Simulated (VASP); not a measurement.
# ZrO2 (m.b) (Fm-3m) in VASP: single point with PBE

Aim: the single point of ZrO2 (m.b) with PBE.

Program: VASP 6.6.1. These are calculated values, not measurements. Logs are shortened: lines on timing, memory, paths and dates and some standing lists are left out, and cuts for length are marked.

### 1 The cell of the first run

The structure is cubic, space group Fm-3m (No. 225). Conventional cell: a = 5.116 Å, b = 5.116 Å, c = 5.116 Å, α = 90.00°, β = 90.00°, γ = 90.00°. Within 2.9 Å of Zr (site symmetry m-3m) lie 8 O at 2.22 Å. Within 2.9 Å of O (site symmetry -43m) lie 4 Zr at 2.22 Å and 6 O at 2.56 Å.

### 2 Single point, PBE

Contents of INCAR:

```
SYSTEM = ZrO2
ALGO = Normal
EDIFF = 1E-6
ENCUT = 600
GGA = PE
GGA_COMPAT = .False.
ISIF = 2
ISMEAR = 0
LASPH = .True.
LCHARG = .False.
LREAL = .False.
LWAVE = .False.
NBANDS = 19
NELM = 120
PREC = Accurate
SIGMA = 0.02
```

Contents of KPOINTS:

```
k-points
0
Gamma
  8 8 8
  0 0 0
```

Contents of POSCAR:

```
ZrO2
1.0
    0.0000000000      2.5579375649      2.5579375649
    2.5579375649      0.0000000000      2.5579375649
    2.5579375649      2.5579375649      0.0000000000
Zr O
1 2
Direct
    0.0000000000      0.0000000000      0.0000000000
    0.2500000000      0.2500000000      0.2500000000
    0.7500000000      0.7500000000      0.7500000000
```

Potentials or basis: VASP PAW PBE potentials, release 64 (Zr_sv, O).

Run with:

```sh
> cat potpaw_PBE.64/Zr_sv/POTCAR potpaw_PBE.64/O/POTCAR > POTCAR
> mpirun -np 1 vasp_std > vasp.out
```

OUTCAR:

```text
SYSTEM = ZrO2
   EDIFF = 1E-6
   ENCUT = 600
   GGA = PE
   ISIF = 2
   ISMEAR = 0
   LASPH = .True.
   LREAL = .False.
   NELM = 120
   PREC = Accurate

 ion  position               nearest neighbor table
   1  0.000  0.000  0.000-   3 2.22   3 2.22   3 2.22   2 2.22   3 2.22   2 2.22   2 2.22   2 2.22

   2  0.250  0.250  0.250-   1 2.22   1 2.22   1 2.22   1 2.22
   3  0.750  0.750  0.750-   1 2.22   1 2.22   1 2.22   1 2.22

  LATTYP: Found a face centered cubic cell.
 ALAT       =     5.1158751298

  Lattice vectors:

 A1 = (   0.0000000000,   2.5579375649,   2.5579375649)
 A2 = (   2.5579375649,   0.0000000000,   2.5579375649)
 A3 = (   2.5579375649,   2.5579375649,   0.0000000000)

Analysis of symmetry for initial positions (statically):
=====================================================================
 Subroutine PRICEL returns:
 Original cell was already a primitive cell.

 Routine SETGRP: Setting up the symmetry group for a
 face centered cubic supercell.

 Subroutine GETGRP returns: Found 48 space group operations
 (whereof 48 operations were pure point group operations)
 out of a pool of 48 trial point group operations.

The static configuration has the point symmetry O_h .

Analysis of symmetry for dynamics (positions and initial velocities):
=====================================================================
 Subroutine PRICEL returns:
 Original cell was already a primitive cell.

 Routine SETGRP: Setting up the symmetry group for a
 face centered cubic supercell.

 Subroutine GETGRP returns: Found 48 space group operations
 (whereof 48 operations were pure point group operations)
 out of a pool of 48 trial point group operations.

The dynamic configuration has the point symmetry O_h .

 Subroutine INISYM returns: Found 48 space group operations
 (whereof 48 operations are pure point group operations),
 and found     1 'primitive' translations

----------------------------------------------------------------------------------------

                                     Primitive cell

  volume of cell :      33.4734

  direct lattice vectors                    reciprocal lattice vectors
     0.000000000  2.557937565  2.557937565    -0.195469978  0.195469978  0.195469978
     2.557937565  0.000000000  2.557937565     0.195469978 -0.195469978  0.195469978
     2.557937565  2.557937565  0.000000000     0.195469978  0.195469978 -0.195469978

[... 84 lines left out ...]
   NELM   =    120;   NELMIN=  2; NELMDL= -5     # of ELM steps
   EDIFF  = 0.1E-05   stopping-criterion for ELM
   LREAL  =      F    real-space projection
   EDIFFG = 0.1E-04   stopping-criterion for IOM
   NSW    =      0    number of steps for IOM
   IBRION =     -1    ionic relax: 0-MD 1-quasi-New 2-CG
   NFREE  =      0    steps in history (QN), initial steepest desc. (CG)
   ISIF   =      2    stress and relaxation
   ISYM   =      2    0-nonsym 1-usesym 2-fastsym
   POTIM  = 0.5000    time-step for ionic-motion
   TEBEG  =    0.0;   TEEND  =   0.0 temperature during run
   PSTRESS=    0.0 pullay stress
   NELECT =      24.0000    total number of electrons
   NUPDOWN=      -1.0000    fix difference up-down
   EMIN   =  10.00;   EMAX   =-10.00  energy-range for DOS
   EFERMI =   0.00;   METHOD = LEGACY
   ISMEAR =     0;   SIGMA  =   0.02  broadening in eV -4-tet -1-fermi 0-gaus
   EFERMI_NEDOS =   21; number of points for ismear=-14 and -15
   IALGO  =     38    algorithm
   IMIX   =      4    mixing-type and parameters
     AMIX     =   0.40;   BMIX     =  1.00
     AMIX_MAG =   1.60;   BMIX_MAG =  1.00
  volume/ion in A,a.u.               =      11.16        75.30
  Fermi-wavevector in a.u.,A,eV,Ry     =   1.465251  2.768923 29.211164  2.146960
  Thomas-Fermi vector in A             =   2.581130
   LORBIT       =      0    0 simple, 1 ext, 2 COOP (PROOUT), +10 PAW based schemes
   GGA     = PE    functional components
   LHFCALC =     F    Hartree Fock is set to
   AEXX    =    0.0000 exact exchange contribution
   IVDW    =     0    specifies the selected vdW correction
   LEPSILON=     F    determine dielectric tensor
   LRPA    =     F    only Hartree local field effects (RPA)
 non-spin polarized calculation
 Gauss-broadening in eV      SIGMA  =   0.02
  energy-cutoff  :      600.00
  volume of cell :       33.47
 maximum number of plane-waves:      1139
 NGX is ok and might be reduce to    30
   NGX = 15   NGY = 15   NGZ = 15

 number of electron      23.9999994 magnetization

 Free energy of the ion-electron system (eV)
  ---------------------------------------------------
  ext. energy  EPLUGINS =         0.00000000
  ---------------------------------------------------
  free energy    TOTEN  =       -28.57332247 eV

  energy without entropy =      -28.57332247  energy(sigma->0) =      -28.57332247

 E-fermi :   7.1432     XC(G=0): -11.7009

 val. band max:        7.0504803127   @ k =   0.5000   0.5000   0.0000
 cond. band min:      10.3623174561   @ k =   0.0000   0.0000   0.0000
 fundamental gap:      3.3118371434
 Fermi energy:         7.1432082491

 k-point     1 :       0.0000    0.0000    0.0000
  band No.  band energies     occupation
      1     -41.1094      2.00000
      2     -18.9277      2.00000
      3     -18.9277      2.00000
      4     -18.9277      2.00000
      5     -11.0726      2.00000
      6      -8.5716      2.00000
[... 505 lines left out ...]
      6      -9.1686      2.00000
[... 11 lines left out ...]
     18      17.6358      0.00000
     19      21.3972      0.00000

 [... further k-points ...]

------------------------ aborting loop because EDIFF is reached ----------------------------------------

  FORCE on cell =-STRESS in cart. coord.  units (eV):
  Direction    XX          YY          ZZ          XY          YZ          ZX
  --------------------------------------------------------------------------------------
  -------------------------------------------------------------------------------------
  Total        0.0143586      0.0143586      0.0143586      0.0000000      0.0000000      0.0000000
  in kB        0.6872650      0.6872650      0.6872650      0.0000000      0.0000000      0.0000000
  external PRESSURE =       0.6872650 kB  Pullay stress =       0.0000000 kB

 VOLUME and BASIS-vectors are now :
 -----------------------------------------------------------------------------
  energy-cutoff  :      600.00
  volume of cell :       33.47
      direct lattice vectors                 reciprocal lattice vectors
     0.000000000  2.557937565  2.557937565    -0.195469978  0.195469978  0.195469978
     2.557937565  0.000000000  2.557937565     0.195469978 -0.195469978  0.195469978
     2.557937565  2.557937565  0.000000000     0.195469978  0.195469978 -0.195469978

 POSITION                                       TOTAL-FORCE (eV/Angst)
 -----------------------------------------------------------------------------------
      0.00000      0.00000      0.00000        -0.000000     -0.000000     -0.000000
      1.27897      1.27897      1.27897         0.000000      0.000000     -0.000000
      3.83691      3.83691      3.83691        -0.000000     -0.000000      0.000000
 -----------------------------------------------------------------------------------
    total drift:                                0.000000     -0.000000      0.000000

  FREE ENERGIE OF THE ION-ELECTRON SYSTEM (eV)
  ---------------------------------------------------
  free  energy   TOTEN  =       -28.5733224708 eV

  energy  without entropy=      -28.5733224708  energy(sigma->0) =      -28.57332247
```

stdout:

```text
POSCAR found type information on POSCAR ZrO
 POSCAR found :  2 types and       3 ions
 scaLAPACK will be used
 LDA part: xc-table for (Slater+PW92), standard interpolation
 POSCAR, INCAR and KPOINTS ok, starting setup
 FFT: planning ... GRIDC
 FFT: planning ... GRID_SOFT
 FFT: planning ... GRID
 WAVECAR not read
 entering main loop
```

Wall time 12 s (1 thread of Intel Xeon 6975P-C (Granite Rapids), shared host); peak memory 0.17 GiB.

What came out:

| Property | Result |
| --- | --- |
| Free energy | -28.5733 eV |
| Pressure | 0.1 GPa |
| Band gap on the k mesh | 3.31 eV, indirect (least direct gap 3.74 eV) |

A k mesh can miss the band edges. PBE gaps usually lie below the measured ones, often by a third to a half.
